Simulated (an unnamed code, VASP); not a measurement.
## RuBrCl in VASP and in the unnamed code

The input INCAR:

```
SYSTEM = RuBrCl
PREC     = Accurate       ! precision mode
ENCUT    = 520            ! plane-wave cutoff, eV
EDIFF    = 1E-6           ! SCF threshold, eV
ISMEAR   = 0              ! smearing method
SIGMA    = 0.01           ! smearing width, eV
LREAL    = .FALSE.        ! projectors in reciprocal space
LASPH    = .TRUE.         ! aspherical terms in the spheres
NELM     = 80             ! most SCF steps
ALGO     = Normal         ! electronic algorithm
ISIF     = 2              ! what is computed and relaxed
LWAVE    = .FALSE.        ! write WAVECAR
LCHARG   = .TRUE.         ! write CHGCAR
LDIPOL   = .TRUE.       
IDIPOL   = 3            
DIPOL    = 0.5 0.5 0.300
GGA      = CA             ! functional
LELF     = .TRUE.         ! ELF
LVHAR    = .TRUE.       
LVACPOTAV= .TRUE.       
NBANDS   = 21             ! bands
```

The input KPOINTS:

```
regular mesh
0
G
  12 12 1
  0 0 0
```

Contents of POSCAR:

```
RuBrCl
1.0
    3.6616474720      0.0000000000      0.0000000000
   -1.8308237360      3.1710797305      0.0000000000
    0.0000000000      0.0000000000     29.9556252544
Ru Cl Br
1 1 1
Direct
    0.0000000000      0.0000000000      0.3014584007
    0.3333333333      0.6666666667      0.3431505609
    0.6666666667      0.3333333333      0.2567242528
```

Input for the unnamed code:

```yaml
crystal:
  lattice:
    - [3.661647472, 0.0, 0.0]
    - [-1.830823736, 3.1710797305, 0.0]
    - [0.0, 0.0, 29.9556252544]
  atoms:
    - { symbol: Ru, position: [0.0, 0.0, 0.3014584007] }
    - { symbol: Cl, position: [0.3333333333, 0.6666666667, 0.3431505609] }
    - { symbol: Br, position: [0.6666666667, 0.3333333333, 0.2567242528] }
  periodic: [true, true, false]
kpoints:
  mp_grid: { grid: [12, 12, 1] }
  band_path:
    path:
      - [0.0, 0.0, 0.0]
      - [0.5, 0.0, 0.0]
      - [0.3333333333, 0.3333333333, 0.0]
      - [0.0, 0.244792, 0.0]
      - [0.0, 0.229167, 0.0]
      - [0.0, 0.25, 0.0]
    npoints: 1
hamiltonian:
  xc: lda
scf:
  occupations: { method: fixed }
  n_extra_bands: 4
output:
  forces: true
  stress: true
  eigenvalues: true
```

Alike in both runs: task single point; functional LDA; k mesh 12 × 12 × 1; no spin polarisation.

```csv
,VASP,unnamed code
version,VASP 6.6.1,unnamed code
potentials or method,"VASP PAW LDA potentials, release 64 (Ru_pv, Cl, Br)","plane waves, PAW"
plane-wave cutoff (eV),520,420
occupations,"gaussian, width 0.01 eV",fixed
valence electrons in the cell,28,30
```

|  | VASP | unnamed code | unnamed code less VASP |
| --- | --- | --- | --- |
| gap on the k mesh at the Fermi level (eV) | 1.00 | 1.00 | -0.001 |
| rms of the force components (eV/Å) | 0.413 | 0.425 | +0.0117 |

LDA's correlation is that of Perdew and Zunger in VASP and of Perdew and Wang (1992) in the unnamed code. Atom by atom the forces differ by 0.013 eV/Å (rms over components). VASP's potentials hold 28 valence electrons a cell and the unnamed code's 30, so a difference there can come from the potentials and not from the codes.

Run times:

|  | VASP | unnamed code |
| --- | --- | --- |
| wall time | not given | 4.8 s |
| run on | 1 core | 4 threads |
| processor | virtual AMD Turin | Arm Neoverse V2 |
| launch command | `mpirun -np 1 vasp_std > vasp.out` | `dft run input.yaml --threads 4 --pin off --max-ram 5529MiB --backend cpu --events-out ev --progress --plain --runs-dir out` |

Each time is that of a single run on a shared host, so it is rough. A time includes anything else that the run computed. The unnamed code was a development build.
